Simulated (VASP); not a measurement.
SrTiO3, 5 atoms in the cell. The structure is cubic, space group Pm-3m (No. 221). The conventional cell has a = 3.905 Å, b = 3.905 Å, c = 3.905 Å, α = 90.00°, β = 90.00°, γ = 90.00°. Within 3.6 Å of Sr (site symmetry m-3m) lie 12 O at 2.76 Å and 8 Ti at 3.38 Å. Within 2.6 Å of Ti (site symmetry m-3m) lie 6 O at 1.95 Å. Within 2.6 Å of O (site symmetry 4/mmm) lie 2 Ti at 1.95 Å. 

| Quantity | Value |
| --- | --- |
| Program | VASP 6.6.1 |
| Task | single point |
| Functional | PBE |
| Potentials or basis | VASP PAW PBE potentials, release 64 (Sr_sv, Ti_sv, O) |
| Cutoff | 600 eV |
| k mesh | 6 × 6 × 6 |
| Occupations | gaussian, width 0.02 eV |
| Spin | no spin polarisation |
| Dipole correction | no |
| Further INCAR settings | ALGO = Normal; EDIFF = 1e-06; NBANDS = 28 |

Potentials or basis: VASP PAW PBE potentials, release 64 (Sr_sv, Ti_sv, O).

The run is started by

```console
$ cat potpaw_PBE.64/Sr_sv/POTCAR potpaw_PBE.64/Ti_sv/POTCAR potpaw_PBE.64/O/POTCAR > POTCAR
$ mpirun -np 1 vasp_std > vasp.out
```

Hardware: 1 thread of Intel(R) Xeon(R) Processor (Emerald Rapids), with other jobs on the host.

Q: How long does it take, and how much memory?

A: It took 37 s on 1 thread of Intel(R) Xeon(R) Processor (Emerald Rapids), on a shared host, peak memory 0.2 GiB. Counts: scf iterations 16, k points 20.
